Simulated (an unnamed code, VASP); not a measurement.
# Te2Mo in VASP and in the unnamed code

```xyz
3
Lattice="3.5684 -0.0122 -0.0579 -1.7947 3.1110 0.0251 -0.2848 -0.0219 17.5677" Properties=species:S:1:pos:R:3 pbc="T T T"
Te   -0.2844    2.1831   15.7206
Te   -0.3116    1.8319    1.5302
Mo    0.2971    0.1029    0.3118
```

Change from the starting cell: all atoms moved at random (sigma 0.22 Å a component), cell strained at random (sigma 0.01).

Alike in both runs: task single point; functional r2SCAN; k mesh 12 × 12 × 2; occupations gaussian, width 0.05 eV; no spin polarisation.

```csv
,VASP,unnamed code
version,VASP 6.6.1,unnamed code
potentials or method,"VASP PAW PBE potentials, release 64 (Te, Mo_sv)","scalar-relativistic, plane waves, PAW"
plane-wave cutoff (eV),520,500
valence electrons in the cell,26,46
```

|  | VASP | unnamed code | unnamed code less VASP |
| --- | --- | --- | --- |
| gap on the k mesh at the Fermi level (eV) | none | none | - |
| rms of the force components (eV/Å) | 5.803 | 5.851 | +0.0482 |

VASP's potentials were made for PBE, not for r2SCAN. Atom by atom the forces differ by 0.049 eV/Å (rms over components). A gap of «none» marks a metal or a gap that the smearing closes. With one functional, cell and mesh, what is left measures potentials, basis and numerics. VASP's potentials hold 26 valence electrons a cell and the unnamed code's 46, so a difference there can come from the potentials and not from the codes.

Spin-orbit coupling is off throughout.

How long it took:

- unnamed code: 30 s of wall time on 2 threads of an Intel Xeon 6975P-C (Granite Rapids), started by `dft run input.yaml --threads 2 --pin off --max-ram 5120MiB --backend cpu --events-out ev --progress --plain --runs-dir out`.

Each time is that of a single run on a host shared with other jobs, which can slow it. A time includes anything else that the run computed. The unnamed code was a development build. These times show the scale of the cost.
